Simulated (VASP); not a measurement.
A run of VASP 6.6.1:

Contents of POSCAR:

```
LiCl
1.0
    0.0000000000      2.6557960000      2.6557960000
    2.6557960000      0.0000000000      2.6557960000
    2.6557960000      2.6557960000      0.0000000000
Li Cl
1 1
Direct
    0.0000000000      0.0000000000      0.0000000000
    0.5000000000      0.5000000000      0.5000000000
```

The input INCAR.step1:

```
SYSTEM = LiCl
PREC     = Accurate       ! precision mode
ENCUT    = 650            ! plane-wave cutoff, eV
EDIFF    = 1E-6           ! SCF threshold, eV
ISMEAR   = -1             ! smearing method
SIGMA    = 0.1357         ! smearing width, eV
LREAL    = .False.        ! projectors in reciprocal space
LASPH    = .True.         ! aspherical terms in the spheres
NELM     = 120            ! most SCF steps
ALGO     = Normal         ! electronic algorithm
ISIF     = 2              ! what is computed and relaxed
LWAVE    = .False.        ! write WAVECAR
LCHARG   = .True.         ! write CHGCAR
GGA      = PE             ! functional
NBANDS   = 12             ! bands
GGA_COMPAT= .False.      
NEDOS    = 2001           ! points of the DOS
LORBIT   = 11             ! projections on sites
```

Contents of KPOINTS.step1:

```
Automatic mesh
0
Gamma
  8 8 8
  0 0 0
```

The input INCAR.step2:

```
SYSTEM = LiCl
PREC     = Accurate       ! precision mode
ENCUT    = 650            ! plane-wave cutoff, eV
EDIFF    = 1E-6           ! SCF threshold, eV
ISMEAR   = -5             ! smearing method
SIGMA    = 0.1357         ! smearing width, eV
LREAL    = .False.        ! projectors in reciprocal space
LASPH    = .True.         ! aspherical terms in the spheres
NELM     = 120            ! most SCF steps
ALGO     = Normal         ! electronic algorithm
ISIF     = 2              ! what is computed and relaxed
LWAVE    = .False.        ! write WAVECAR
LCHARG   = .False.        ! write CHGCAR
GGA      = PE             ! functional
LORBIT   = 11             ! projections on sites
NEDOS    = 2001           ! points of the DOS
ICHARG   = 11             ! starting density
GGA_COMPAT= .False.
```

The input KPOINTS.step2:

```
Automatic mesh
0
Gamma
  12 12 12
  0 0 0
```

Potentials or basis: VASP PAW PBE potentials, release 64 (Li_sv, Cl).

The run is started by

```console
$ cat potpaw_PBE.64/Li_sv/POTCAR potpaw_PBE.64/Cl/POTCAR > POTCAR
$ cp INCAR.step1 INCAR
$ cp KPOINTS.step1 KPOINTS
$ mpirun -np 1 vasp_std > vasp.out
$ cp INCAR.step2 INCAR
$ cp KPOINTS.step2 KPOINTS
$ mpirun -np 1 vasp_std > vasp.out
```

Hardware: 1 thread of Intel Xeon 8259CL, on a shared host.

Q: How long does it take, and how much memory?

A: It took 57 s on 1 thread of Intel Xeon 8259CL, on a shared host, peak memory 0.18 GiB. Counts: k points 72.
